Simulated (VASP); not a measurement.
The system is BP.

```
CELL_PARAMETERS angstrom
0.00000 2.26832 2.26832
2.26832 0.00000 2.26832
2.26832 2.26832 0.00000
ATOMIC_POSITIONS crystal
B 0.00000 0.00000 0.00000
P 0.25000 0.25000 0.25000
```

Base run:

```yaml
Program: VASP 6.6.1
Functional: PBE
Potentials_or_basis: VASP PAW PBE potentials, release 64 (B, P)
Cutoff: 520 eV
k_mesh: 12 × 12 × 12
Occupations: gaussian, width 0.01 eV
Spin: no spin polarisation
```

Its results: band gap on the k mesh 1.23 eV, indirect (least direct gap 3.40 eV); pressure 1.0 GPa.

**Question.** The run is repeated on the same cell with these changes: functional from PBE to PBEsol; cutoff from 520 eV to 500 eV; k mesh from 12 × 12 × 12 to 6 × 6 × 6. What comes out?

**Answer.** Band gap on the k mesh 1.22 eV, indirect (least direct gap 3.36 eV); pressure -1.6 GPa.

Several settings changed at once, so the effect can't be laid on one alone.

Caveats: the PAW data sets were made with another functional, which shifts forces and pressure a little (some runs).

A k mesh can miss the band edges.

Wall-clock times with 2 atoms in the input: PBEsol single point, 3.9 s on one MPI rank of Intel Xeon Platinum 8259CL (Skylake/Cascade Lake); PBE single point, 9 s on one MPI rank of Intel Xeon 8259CL. Launch command: `mpirun -np 1 vasp_std > vasp.out`. This isn't a like-for-like benchmark. The hosts were shared with other jobs.
